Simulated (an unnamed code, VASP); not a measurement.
## Al2Cu: VASP beside the unnamed code

Contents of INCAR:

```
SYSTEM = Al2Cu
PREC     = Accurate       ! precision mode
ENCUT    = 520            ! plane-wave cutoff, eV
EDIFF    = 1E-6           ! SCF threshold, eV
ISMEAR   = 0              ! smearing method
SIGMA    = 0.15           ! smearing width, eV
LREAL    = .False.        ! projectors in reciprocal space
LASPH    = .True.         ! aspherical terms in the spheres
NELM     = 80             ! most SCF steps
ALGO     = Fast           ! electronic algorithm
ISIF     = 2              ! what is computed and relaxed
LWAVE    = .False.        ! write WAVECAR
LCHARG   = .False.        ! write CHGCAR
GGA      = PE             ! functional
NBANDS   = 16             ! bands
```

KPOINTS

```
Automatic mesh
0
Gamma
  14 14 14
  0 0 0
```

Contents of POSCAR:

```
Al2Cu
1.0
   -2.0753717195      2.0753717195      2.9587710369
    2.0753717195     -2.0753717195      2.9587710369
    1.9661900537      1.9661900537     -2.9587710369
Al Cu
2 1
Direct
    0.7500000000      0.2500000000      0.5000000000
    0.2500000000      0.7500000000      0.5000000000
    0.5000000000      0.5000000000      0.0000000000
```

Input for the unnamed code:

```yaml
crystal:
  lattice:
    - [-2.0753717195, 2.0753717195, 2.9587710369]
    - [2.0753717195, -2.0753717195, 2.9587710369]
    - [1.9661900537, 1.9661900537, -2.9587710369]
  atoms:
    - { symbol: Al, position: [0.75, 0.25, 0.5] }
    - { symbol: Al, position: [0.25, 0.75, 0.5] }
    - { symbol: Cu, position: [0.5, 0.5, 0.0] }
basis:
  ecutwfc: 520.0
kpoints:
  mp_grid: { grid: [14, 14, 14] }
hamiltonian:
  xc: pbe
  pseudopotentials: { kind: paw, paw: { folder: soft_1 } }
scf:
  occupations: { method: gaussian, width: 0.15 }
output:
  forces: true
  stress: true
  eigenvalues: true
```

Change from the starting cell: strain +e along x and -e along y -0.0267, strain +e along z and -e/2 along x and y +0.0233.

Alike in both runs: task single point; functional PBE; k mesh 14 × 14 × 14; occupations gaussian, width 0.15 eV; no spin polarisation.

```csv
,VASP,unnamed code
version,VASP 6.6.1,unnamed code
potentials or method,"VASP PAW PBE potentials, release 64 (Al, Cu)","scalar-relativistic, plane waves, PAW"
plane-wave cutoff (eV),520,520
valence electrons in the cell,17,25
```

```csv
,VASP,unnamed code,unnamed code less VASP
gap on the k mesh at the Fermi level (eV),none,none,-
pressure (GPa),0.6,0.4,-0.27
"traceless stress, the component that is largest in VASP (GPa)",2.77,2.81,+0.042
```

A gap of «none» marks a metal or a gap that the smearing closes. VASP's potentials hold 17 valence electrons a cell and the unnamed code's 25, so a difference there can come from the potentials and not from the codes.

How long it took:

- unnamed code: 28 s of wall time on 2 threads of an Arm Neoverse N1, started by `dft run input.yaml --threads 2 --pin off --max-ram 4096MiB --backend cpu --events-out ev --progress --plain --runs-dir out`.

Each run was timed once on a host shared with other jobs, which can slow it. A time includes anything else that the run computed. The unnamed code was a development build. These times show the scale of the cost.
